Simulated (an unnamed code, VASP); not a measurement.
# Al: VASP beside the unnamed code

```xyz
5
Lattice="2.8168 0.0000 0.0000 -1.4084 2.4394 0.0000 0.0000 0.0000 25.1996" Properties=species:S:1:pos:R:3 pbc="T T T"
Al    2.1126    0.4066    8.0000
Al   -0.7042    2.0329   10.2999
Al    0.7042    1.2197   12.5998
Al    2.1126    0.4066   14.8997
Al   -0.7042    2.0329   17.1996
```

Alike in both runs: task single point; functional LDA; k mesh 13 × 13 × 1; occupations fermi-dirac, width 0.05 eV; no spin polarisation.

```csv
,VASP,unnamed code
version,VASP 6.6.1,unnamed code
potentials or method,"VASP PAW LDA potentials, release 64 (Al)","PAW with the unnamed code's default frozen-core files, scalar-relativistic"
plane-wave cutoff (eV),520,420
valence electrons in the cell,15,15
```

|  | VASP | unnamed code | unnamed code less VASP |
| --- | --- | --- | --- |
| rms of the force components (eV/Å) | 0.047 | 0.046 | -0.0013 |

LDA's correlation is that of Perdew and Zunger in VASP and of Perdew and Wang (1992) in the unnamed code. Atom by atom the forces differ by 0.002 eV/Å (rms over components).

How long it took:

- unnamed code: 3.4 s of wall time on 2 threads of an Intel Xeon Platinum 8259CL (Skylake/Cascade Lake), started by `dft run input.yaml --threads 2 --pin off --max-ram 4096MiB --backend cpu --events-out ev --progress --plain --runs-dir out`.

Each time is that of a single run on a host shared with other jobs, which can slow it. A time includes anything else that the run computed. The unnamed code was a development build. These times show the scale of the cost.
